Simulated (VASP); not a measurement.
# SiH9C16 in VASP: notebook, part 2 of 2

VASP 6.6.1.

## (3) Single point, PBE, collinear spin

Contents of INCAR:

```
SYSTEM = SiH9C16
PREC = Accurate ; ENCUT = 520
EDIFF = 1E-6 ; ISMEAR = -1
SIGMA = 0.05 ; LREAL = .FALSE.
LASPH = .TRUE. ; NELM = 200
ALGO = Normal ; ISIF = 2
LWAVE = .FALSE. ; LCHARG = .FALSE.
ISPIN = 2 ; MAGMOM = 0 0 0 0 0 0 0 0 0 0 0 0 0 0 0 0 0 0 0 0 0 0 0 0 0 1
LORBIT = 11 ; GGA = PE
NBANDS = 62 ; GGA_COMPAT = .FALSE.
NELMDL = -8
```

Contents of KPOINTS:

```
Automatic mesh
0
G
  2 2 1
  0 0 0
```

Contents of POSCAR:

```
SiH9C16
1.0
    5.0487420000      0.0000000000      0.0000000000
    2.5243710000      4.3723390000      0.0000000000
    0.0000000000      0.0000000000     15.7764260000
H C Si
9 16 1
Direct
    0.1666721879      0.1666613682      0.0633857123
    0.6666779319      0.1666613682      0.0633857123
    0.1666715721      0.6666683439      0.0633857123
    0.6666575092      0.6666683439      0.0633857123
    0.4954897207      0.0248379643      0.3677702415
   -0.0557947917      0.5360517563      0.3513786963
    0.5728777590      0.4795602537      0.3665278815
   -0.2237401800      1.2554836210      0.4585385816
    0.0831380130      0.6836386657      0.4629121957
    0.1666721879      0.1666613682      0.1331099959
    0.6666779319      0.1666613682      0.1331099959
    0.1666715721      0.6666683439      0.1331099959
    0.6666575092      0.6666683439      0.1331099959
   -0.1666613682      0.3333227364      0.1657726535
    0.3333443758      0.3333227364      0.1657726535
   -0.1666619840      0.8333297121      0.1657726535
    0.3333437600      0.8333297121      0.1657726535
   -0.1726134127      0.3396808893      0.2611998434
    0.3499791786      0.3311499863      0.2627401162
   -0.1773841085      0.8428898125      0.2602997662
    0.3536278590      0.8263540407      0.2677792803
    0.0248761681     -0.0273309092      0.2922017953
    0.4990672963      0.0141571822      0.2964422994
   -0.0043528886      0.5022940810      0.2895079025
    0.5268145290      0.4835855591      0.2983121779
   -0.0128408423      0.9551409440      0.4141749215
```

Potentials or basis: VASP PAW PBE potentials, release 64 (H, C, Si).

Launch:

```sh
> cat potpaw_PBE.64/H/POTCAR potpaw_PBE.64/C/POTCAR potpaw_PBE.64/Si/POTCAR > POTCAR
> mpirun -np 1 vasp_std > vasp.out
```

OUTCAR:

```text
SYSTEM = SiH9C16
   PREC = Accurate
   ENCUT = 520
   EDIFF = 1E-6
   ISMEAR = -1
   LREAL = .FALSE.
   LASPH = .TRUE.
   NELM = 200
   ISIF = 2
   ISPIN = 2
   LORBIT = 11
   GGA = PE
   NELMDL = -8

 ion  position               nearest neighbor table
   1  0.167  0.167  0.063-  10 1.10
   2  0.667  0.167  0.063-  11 1.10
   3  0.167  0.667  0.063-  12 1.10
   4  0.667  0.667  0.063-  13 1.10
   5  0.495  0.025  0.368-  23 1.13
   6  0.944  0.536  0.351-  24 1.00
   7  0.573  0.480  0.367-  25 1.10
   8  0.776  0.255  0.459-  26 1.52
   9  0.083  0.684  0.463-  26 1.43
  10  0.167  0.167  0.133-   1 1.10  17 1.55  14 1.55  15 1.55
  11  0.667  0.167  0.133-   2 1.10  14 1.55  16 1.55  15 1.55
  12  0.167  0.667  0.133-   3 1.10  16 1.55  17 1.55  15 1.55
  13  0.667  0.667  0.133-   4 1.10  17 1.55  16 1.55  14 1.55
  14  0.833  0.333  0.166-  18 1.51  11 1.55  10 1.55  13 1.55
[... 701 lines left out ...]
      6.12024      2.34380      5.54350         0.224290     -0.244849      4.379549
[... 18 lines left out ...]
      3.88050      2.11440      4.70630        -1.285056      2.460560     -1.296552
      7.39504      4.17620      6.53420         1.125630      1.872966      0.270156
 -----------------------------------------------------------------------------------
    total drift:                                0.000020      0.000056      0.000397

  FREE ENERGIE OF THE ION-ELECTRON SYSTEM (eV)
  ---------------------------------------------------
  free  energy   TOTEN  =      -178.9598177260 eV

  energy  without entropy=     -178.9598162415  energy(sigma->0) =     -178.95981698

 total charge

# of ion       s       p       d       tot
------------------------------------------
    1        0.650   0.044   0.000   0.694
    2        0.653   0.043   0.000   0.697
    3        0.650   0.044   0.000   0.694
    4        0.652   0.043   0.000   0.696
    5        0.622   0.043   0.000   0.665
    6        0.738   0.074   0.000   0.813
[... 18 lines left out ...]
   25        0.840   1.806   0.000   2.646
   26        0.743   0.992   0.000   1.735
--------------------------------------------------
tot         19.787  29.516   0.000  49.303

 magnetization (x)

# of ion       s       p       d       tot
------------------------------------------
    1        0.000   0.000   0.000   0.000
    2        0.000   0.000   0.000   0.000
    3        0.000   0.000   0.000   0.000
    4       -0.000   0.000   0.000  -0.000
    5       -0.000   0.005   0.000   0.005
    6        0.001   0.002   0.000   0.002
[... 18 lines left out ...]
   25        0.001   0.004   0.000   0.005
   26        0.025   0.281   0.000   0.306
--------------------------------------------------
tot          0.017   0.334   0.000   0.350
```

Wall time 11 min (1 thread of Oxide Virtual Turin-like, shared host); peak memory 0.62 GiB.

What came out:

- Free energy: -178.9598 eV
- Largest force: 4.707 eV/Å
- Band gap on the k mesh: 1.30 eV (least direct gap 1.38 eV)
- Net moment: 1.00 μB per cell
- Site moments: H +0.00, -0.00, +0.01, -0.01 (each value once); C +0.00, -0.00, +0.01, -0.01, +0.03 (each value once); Si +0.31 μB
- Valence electrons inside the program's atomic spheres: H 0.69, 0.70, 0.67, 0.81, 0.57, 0.60 (each value once); C 2.59, 2.60, 2.57, 2.54, 2.61, 2.55, 2.52, 2.63, 2.66, 2.65 (each value once); Si 1.74

Forces in eV/Å, atoms in the order of the input:
```
H    0.034  0.004 -0.147
H    0.013  0.015 -0.230
H   -0.003  0.029 -0.147
H    0.031 -0.032 -0.228
H    0.089 -0.233 -0.350
H    0.224 -0.245  4.380
H   -1.114  0.081  0.217
H    0.057 -0.646  0.070
H   -0.280 -0.859  0.581
C   -0.036 -0.039  1.592
C    0.036  0.015  0.327
C    0.058  0.021  1.497
C   -0.090  0.093  0.637
C   -0.487 -0.071 -1.769
C    0.945 -0.059 -1.268
C   -0.503  0.675 -2.161
C    0.866 -0.446 -0.436
C    3.208 -3.436 -0.247
C   -2.597  1.617  1.475
C    2.083 -2.142  0.550
C   -1.339 -0.143 -1.602
C   -1.811  2.926  1.718
C   -0.028 -1.636 -0.445
C    0.802  0.178 -2.986
C   -1.285  2.461 -1.297
Si   1.126  1.873  0.270
```

Levels at points of the mesh, in eV from the valence-band top:
Spin up:
```tsv
k point	band 37	band 38	band 39	band 40	band 41	band 42
(0.00, 0.00, 0.00)	-0.81	-0.46	0.00	2.51	3.07	3.73
(0.50, 0.00, 0.00)	-2.36	-2.00	-0.01	3.14	3.91	4.01
(0.50, 0.50, 0.00)	-2.32	-2.22	-0.08	2.99	3.91	3.99
(0.00, 0.50, 0.00)	-2.44	-2.39	0.00	3.02	3.84	3.98
```
Spin down:
| k point | band 34 | band 35 | band 36 | band 37 | band 38 | band 39 | band 40 | band 41 | band 42 | band 43 |
| --- | --- | --- | --- | --- | --- | --- | --- | --- | --- | --- |
| (0.00, 0.00, 0.00) | -2.39 | -2.25 | -1.91 | -0.81 | -0.45 | 1.63 | 2.59 | 3.37 | 4.19 | 4.43 |
| (0.50, 0.00, 0.00) | -3.52 | -3.00 | -2.61 | -2.29 | -1.99 | 1.40 | 3.69 | 3.94 | 4.02 | 4.40 |
| (0.50, 0.50, 0.00) | -3.72 | -2.95 | -2.39 | -2.31 | -2.17 | 1.30 | 3.59 | 3.96 | 4.00 | 4.35 |
| (0.00, 0.50, 0.00) | -3.69 | -2.82 | -2.54 | -2.43 | -2.32 | 1.61 | 3.63 | 3.93 | 4.00 | 4.20 |

Caveat: the k points lie up to 0.72 Å⁻¹ apart; the atoms stand as in a frame of molecular dynamics; there is no dipole correction, which matters where the two faces differ.

## (4) Single point, PBE, collinear spin

Contents of INCAR:

```
  ALGO = Normal
  EDIFF = 1E-6
  ENCUT = 520
  GGA = PE
  GGA_COMPAT = False
  ISIF = 2
  ISMEAR = -1
  ISPIN = 2
  LASPH = True
  LCHARG = False
  LORBIT = 11
  LREAL = False
  LWAVE = False
  MAGMOM = 0 0 0 0 0 0 0 0 0 0 0 0 0 0 0 0 0 0 0 0 0 0 0 0 0 1
  NBANDS = 62
  NELM = 200
  NELMDL = -8
  PREC = Accurate
  SIGMA = 0.05
```

Contents of KPOINTS:

```
k-points
0
Gamma
  2 2 1
```

Contents of POSCAR:

```
SiH9C16
1.0
    5.0487420000      0.0000000000      0.0000000000
    2.5243710000      4.3723390000      0.0000000000
    0.0000000000      0.0000000000     15.7764260000
H C Si
9 16 1
Direct
    0.1666721879      0.1666613682      0.0633857123
    0.6666779319      0.1666613682      0.0633857123
    0.1666715721      0.6666683439      0.0633857123
    0.6666575092      0.6666683439      0.0633857123
    0.5212486590     -0.0576579263      0.3623444245
    0.0323350751      0.4852094039      0.3613492688
    0.5020775045      0.5384074748      0.3595110832
   -0.1154566643      1.1734451514      0.4772500438
   -0.0326297755      0.6470678509      0.4564848845
    0.1666721879      0.1666613682      0.1331099959
    0.6666779319      0.1666613682      0.1331099959
    0.1666715721      0.6666683439      0.1331099959
    0.6666575092      0.6666683439      0.1331099959
   -0.1666613682      0.3333227364      0.1657726535
    0.3333443758      0.3333227364      0.1657726535
   -0.1666619840      0.8333297121      0.1657726535
    0.3333437600      0.8333297121      0.1657726535
   -0.1576117926      0.3309898889      0.2681405789
    0.3544660691      0.3191655542      0.2616055119
   -0.1514095878      0.8160163244      0.2657255832
    0.3271835740      0.8422036809      0.2611744891
    0.0035960627     -0.0071128977      0.2994721365
    0.5211270443     -0.0378058517      0.2917897881
    0.0383364247      0.4753062377      0.3007018193
    0.4926557652      0.5068225497      0.2907312467
   -0.0011477943      0.9157112475      0.4181175128
```

Potentials or basis: VASP PAW PBE potentials, release 64 (H, C, Si).

Launch:

```sh
> cat potpaw_PBE.64/H/POTCAR potpaw_PBE.64/C/POTCAR potpaw_PBE.64/Si/POTCAR > POTCAR
> mpirun -np 1 vasp_std > vasp.out
```

OUTCAR:

```text
EDIFF = 1E-6
   ENCUT = 520
   GGA = PE
   ISIF = 2
   ISMEAR = -1
   ISPIN = 2
   LASPH = True
   LORBIT = 11
   LREAL = False
   NELM = 200
   NELMDL = -8
   PREC = Accurate

 ion  position               nearest neighbor table
   1  0.167  0.167  0.063-  10 1.10
   2  0.667  0.167  0.063-  11 1.10
   3  0.167  0.667  0.063-  12 1.10
   4  0.667  0.667  0.063-  13 1.10
   5  0.521  0.942  0.362-  23 1.12
   6  0.032  0.485  0.361-  24 0.96
   7  0.502  0.538  0.360-  25 1.10
   8  0.885  0.173  0.477-  26 1.46
   9  0.967  0.647  0.456-  26 1.56
  10  0.167  0.167  0.133-   1 1.10  17 1.55  14 1.55  15 1.55
  11  0.667  0.167  0.133-   2 1.10  14 1.55  16 1.55  15 1.55
  12  0.167  0.667  0.133-   3 1.10  16 1.55  17 1.55  15 1.55
  13  0.667  0.667  0.133-   4 1.10  17 1.55  16 1.55  14 1.55
  14  0.833  0.333  0.166-  11 1.55  10 1.55  13 1.55  18 1.62
  15  0.333  0.333  0.166-  19 1.51  11 1.55  10 1.55  12 1.55
[... 8 lines left out ...]
  24  0.038  0.475  0.301-   6 0.96  19 1.51  18 1.58  20 1.59
  25  0.493  0.507  0.291-   7 1.10  19 1.50  21 1.54  18 1.57
  26  0.999  0.916  0.418-   8 1.46   9 1.56  22 1.91

  LATTYP: Found a hexagonal cell.
 ALAT       =     5.0487421480
 C/A-ratio  =     3.1248230822

  Lattice vectors:

 A1 = (  -2.5243710000,  -4.3723390000,   0.0000000000)
 A2 = (   5.0487420000,   0.0000000000,   0.0000000000)
 A3 = (   0.0000000000,   0.0000000000,  15.7764260000)

Analysis of symmetry for initial positions (statically):
=====================================================================
 Subroutine PRICEL returns:
 Original cell was already a primitive cell.

 Routine SETGRP: Setting up the symmetry group for a
 hexagonal supercell.

 Subroutine GETGRP returns: Found  1 space group operations
[... 217 lines left out ...]
      1     -19.7718      1.00000
      2     -17.1941      1.00000
      3     -14.8310      1.00000
      4     -14.5641      1.00000
      5     -14.2198      1.00000
      6     -13.5527      1.00000
[... 201 lines left out ...]
     49       7.0485      0.00000
     50       7.1290      0.00000
 Fermi energy:         1.1446160663

 spin component 2

 k-point     1 :       0.0000    0.0000    0.0000
  band No.  band energies     occupation
      1     -19.7598      1.00000
      2     -17.1796      1.00000
      3     -14.8225      1.00000
      4     -14.5489      1.00000
      5     -14.2090      1.00000
      6     -13.5393      1.00000
[... 201 lines left out ...]
     49       7.1301      0.00000
     50       7.2137      0.00000
 [bands above 50 left out]

------------------------ aborting loop because EDIFF is reached ----------------------------------------

  FORCE on cell =-STRESS in cart. coord.  units (eV):
  Direction    XX          YY          ZZ          XY          YZ          ZX
  --------------------------------------------------------------------------------------
  -------------------------------------------------------------------------------------
  Total        4.6776654      3.0390848      8.6039153     -0.3464245      8.2745718     -0.4883231
  in kB       21.5195958     13.9813070     39.5823048     -1.5937255     38.0671605     -2.2465299
  external PRESSURE =      25.0277358 kB  Pullay stress =       0.0000000 kB

 VOLUME and BASIS-vectors are now :
 -----------------------------------------------------------------------------
  energy-cutoff  :      520.00
  volume of cell :      348.26
      direct lattice vectors                 reciprocal lattice vectors
     5.048742000  0.000000000  0.000000000     0.198069143 -0.114355268  0.000000000
     2.524371000  4.372339000  0.000000000     0.000000000  0.228710537  0.000000000
     0.000000000  0.000000000 15.776426000     0.000000000  0.000000000  0.063385712

 POSITION                                       TOTAL-FORCE (eV/Angst)
 -----------------------------------------------------------------------------------
      1.26220      0.72870      1.00000         0.041561      0.027008     -0.226217
      3.78660      0.72870      1.00000         0.054179     -0.055040     -0.194912
      2.52440      2.91490      1.00000         0.039505     -0.063374     -0.190366
      5.04870      2.91490      1.00000        -0.036254     -0.004347     -0.172081
      5.01047      4.12024      5.71650        -0.053103      0.616828      0.092892
      1.38810      2.12150      5.70080         0.058366     -0.289423      6.181350
[... 18 lines left out ...]
      3.76670      2.21600      4.58670         2.682441     -1.010926      0.758097
      7.35454      4.00380      6.59640         0.677574     -0.367150      1.449388
 -----------------------------------------------------------------------------------
    total drift:                               -0.000073     -0.000146     -0.000213

  FREE ENERGIE OF THE ION-ELECTRON SYSTEM (eV)
  ---------------------------------------------------
  free  energy   TOTEN  =      -178.8271959105 eV

  energy  without entropy=     -178.8271859053  energy(sigma->0) =     -178.82719091

 total charge

# of ion       s       p       d       tot
------------------------------------------
    1        0.653   0.043   0.000   0.696
    2        0.651   0.043   0.000   0.694
    3        0.652   0.043   0.000   0.695
    4        0.650   0.044   0.000   0.694
    5        0.636   0.044   0.000   0.680
    6        0.779   0.096   0.000   0.874
[... 18 lines left out ...]
   25        0.839   1.776   0.000   2.615
   26        0.740   0.961   0.000   1.701
--------------------------------------------------
tot         19.806  29.414   0.000  49.220

 magnetization (x)

# of ion       s       p       d       tot
------------------------------------------
    1        0.000   0.000   0.000   0.000
    2        0.000   0.000   0.000   0.000
    3        0.000   0.000   0.000   0.000
    4       -0.000   0.000   0.000  -0.000
    5        0.000   0.004   0.000   0.004
    6        0.000  -0.000   0.000   0.000
[... 18 lines left out ...]
   25        0.003   0.022   0.000   0.025
   26        0.031   0.270   0.000   0.301
--------------------------------------------------
tot          0.029   0.337   0.000   0.366
```

OSZICAR:

```text
N       E                     dE             d eps       ncg     rms          rms(c)
DAV:   1     0.445951012250E+03    0.44595E+03   -0.33876E+04   992   0.106E+03
DAV:   2    -0.131474801332E+03   -0.57743E+03   -0.53887E+03  1322   0.248E+02
[... 20 lines left out ...]
DAV:  23    -0.178827165679E+03   -0.46279E-04   -0.16394E-06   888   0.335E-03    0.142E-03
DAV:  24    -0.178827183994E+03   -0.18315E-04   -0.75601E-07   896   0.210E-03    0.786E-04
DAV:  25    -0.178827191002E+03   -0.70077E-05   -0.35345E-07   856   0.145E-03    0.407E-04
DAV:  26    -0.178827193930E+03   -0.29282E-05   -0.15774E-07   904   0.111E-03    0.272E-04
DAV:  27    -0.178827195318E+03   -0.13876E-05   -0.77506E-08   880   0.768E-04    0.172E-04
DAV:  28    -0.178827195910E+03   -0.59275E-06   -0.25780E-08   872   0.482E-04
   1 F= -.17882720E+03 E0= -.17882719E+03  d E =-.100052E-04  mag=     1.0000
```

stdout:

```text
POSCAR found type information on POSCAR H C Si
 POSCAR found :  3 types and      26 ions
 scaLAPACK will be used
 -----------------------------------------------------------------------------
|                                                                             |
|                                                                             |
|     You have a (more or less) 'large supercell' and for larger cells it     |
|     might be more efficient to use real-space projection operators.         |
|     Therefore, try LREAL= Auto in the INCAR file.                           |
|     Mind: For very accurate calculation, you might also keep the            |
|     reciprocal projection scheme (i.e. LREAL=.FALSE.).                      |
|                                                                             |
 -----------------------------------------------------------------------------

 LDA part: xc-table for (Slater+PW92), standard interpolation
 POSCAR, INCAR and KPOINTS ok, starting setup
 FFT: planning ... GRIDC
 FFT: planning ... GRID_SOFT
 FFT: planning ... GRID
 WAVECAR not read
 entering main loop
```

Run time: 13 min. Hardware: 1 thread of Oxide Virtual Turin-like, shared host; peak memory 0.62 GiB.

What came out:

| Quantity | Value |
| --- | --- |
| Free energy | -178.8272 eV |
| Largest force | 9.405 eV/Å |
| Band gap on the k mesh | 1.05 eV (least direct gap 1.30 eV) |
| Net moment | 1.00 μB per cell |
| Site moments | H +0.00, -0.00, -0.01 (each value once); C +0.00, -0.00, +0.01, -0.01, +0.02, +0.03 (each value once); Si +0.30 μB |
| Valence electrons inside the program's atomic spheres | H 0.70, 0.69, 0.68, 0.87, 0.59, 0.55 (each value once); C 2.59, 2.54, 2.58, 2.55, 2.49, 2.56, 2.63, 2.62, 2.69 (each value once); Si 1.70 |

Forces on the atoms (eV/Å):
```
H    0.042  0.027 -0.226
H    0.054 -0.055 -0.195
H    0.040 -0.063 -0.190
H   -0.036 -0.004 -0.172
H   -0.053  0.617  0.093
H    0.058 -0.289  6.181
H   -0.848 -0.461  0.640
H   -0.113  0.487  0.216
H    0.535  1.280 -0.201
C   -0.074  0.068  0.779
C    0.075  0.008  1.355
C   -0.056  0.091  0.976
C    0.079 -0.070  1.448
C    0.716 -0.397 -0.126
C    0.154 -0.438 -1.514
C    0.573 -0.838 -0.629
C   -0.521  0.633 -1.957
C   -0.502 -0.113 -0.804
C   -1.004 -0.593  1.884
C    0.282 -0.619 -1.207
C   -0.437 -2.924  0.080
C   -0.652  0.657 -0.802
C    1.043  3.513  1.129
C   -2.714  0.861 -8.964
C    2.682 -1.011  0.758
Si   0.678 -0.367  1.449
```

Caveat: the k points lie up to 0.72 Å⁻¹ apart; the atoms stand as in a frame of molecular dynamics; there is no dipole correction, which matters where the two faces differ.

## (5) The runs side by side

```tsv
cell	gap on the mesh (eV)	moment (μB)	largest force (eV/Å)
as given, atomic positions A	0.99	1.00	2.59
as given, atomic positions B	1.30	1.00	4.71
as given, atomic positions C	1.05	1.00	9.41
```

Alike in all rows: task single point; level PBE; potentials or basis VASP PAW PBE potentials, release 64 (H, C, Si); spin collinear; k mesh 2 × 2 × 1; cutoff (eV) 520; smearing fermi-dirac 0.05 eV.

Caveats: all runs use coarse meshes; there is no dipole correction, which matters where the two faces differ; the atoms stand as in a frame of molecular dynamics (at least some runs).

Absolute energies hang on the potentials; compare differences alone.
